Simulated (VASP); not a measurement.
Fe:

```
Fe
1.0
     2.98165    0.00000    0.00000
     0.00000    2.98165    0.00000
     0.00000    0.00000    2.98165
Fe
1
Direct
  0.00000 0.00000 0.00000
```

This isn't the form of Fe at room conditions, which is bcc.

* Program: VASP 6.6.1
* Task: relaxation of cell and atoms
* Functional: r2SCAN
* Potentials or basis: VASP PAW PBE potentials, release 64 (Fe)
* Cutoff: 660 eV
* k mesh: 6 × 6 × 6
* Occupations: gaussian, width 0.1 eV
* Spin: collinear spin, ferromagnetic start
* Starting moments: [3.64] μB

At the start: pressure -18.3 GPa; volume 26.51 Å³/atom.

Task: How do energy, volume and symmetry change on relaxing?

Result: Over 3 steps the energy falls by 1330.2 meV/atom and the volume is 13.92 Å³/atom (-47.5 %); space group Pm-3m (No. 221, to 0.1 Å) before and after; moment 2.88 μB per cell.

The path:
| step | energy change (eV) | largest force (eV/Å) | pressure (GPa) | volume (Å³) |
| --- | --- | --- | --- | --- |
| 1 | 0.0000 | 0.0000 | -18.27 | 26.51 |
| 2 | -1.1742 | 0.0000 | -14.85 | 16.52 |
| 3 | -1.3302 | 0.0000 | -0.44 | 13.92 |

Final structure:
```cif
data_structure
_symmetry_space_group_name_H-M 'P 1'
_symmetry_Int_Tables_number 1
_cell_length_a 2.4057
_cell_length_b 2.4057
_cell_length_c 2.4057
_cell_angle_alpha 90.000
_cell_angle_beta 90.000
_cell_angle_gamma 90.000
_cell_volume 13.92
loop_
_atom_site_label
_atom_site_type_symbol
_atom_site_fract_x
_atom_site_fract_y
_atom_site_fract_z
_atom_site_occupancy
Fe1 Fe 0.00000 0.00000 0.00000 1
```

Caveat: the volume moved by over 15 % at a fixed basis, so the end points are rough; the PAW data sets were made with another functional, which shifts forces and pressure a little.

Time and hardware: the r2SCAN cell relaxation behind this took 4.2 min of wall time on one MPI rank of Intel Xeon (Emerald Rapids). The command was `mpirun -np 1 vasp_std > vasp.out`. The host was shared with other jobs, which can slow a run.
